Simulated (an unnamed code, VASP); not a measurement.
**ScIr3: VASP beside the unnamed code**

```
Sc Ir
1.0
     3.92767    0.00000    0.00000
     0.00000    3.92767    0.00000
     0.00000    0.00000    3.92767
Sc Ir
1 3
Direct
  0.00000 0.00000 0.00000
  0.00000 0.50000 0.50000
  0.50000 0.50000 0.00000
  0.50000 0.00000 0.50000
```

Alike in both runs: task relaxation of cell and atoms; functional LDA; k mesh 10 × 10 × 10; occupations fermi-dirac, width 0.1 eV; no spin polarisation.

|  | VASP | unnamed code |
| --- | --- | --- |
| version | VASP 6.6.1 | unnamed code |
| potentials or method | VASP PAW LDA potentials, release 64 (Sc_sv, Ir) | PAW with the unnamed code's default frozen-core files, scalar-relativistic |
| plane-wave cutoff (eV) | 500 | 420 |
| valence electrons in the cell | 38 | 62 |

```tsv
	VASP	unnamed code	unnamed code less VASP
relaxed volume (Å³/atom)	14.59	14.50	-0.090
relaxed length of the cell vector where the two differ most in proportion (Å)	3.879	3.871	-0.0080
```

LDA's correlation is that of Perdew and Zunger in VASP and of Perdew and Wang (1992) in the unnamed code. VASP's potentials hold 38 valence electrons a cell and the unnamed code's 62, so a difference there can come from the potentials and not from the codes.

Spin-orbit coupling is off throughout.

Cost of the runs:

- unnamed code: 28 s of wall time on 2 threads of an AMD EPYC (Zen 3), started by `dft run input.yaml --threads 2 --pin off --max-ram 6144MiB --backend cpu --events-out ev --progress --plain --runs-dir out`.

Each run was timed once on a shared host, so it is rough. The unnamed code's time covers its whole relaxation, of 5 steps. The unnamed code was a development build.
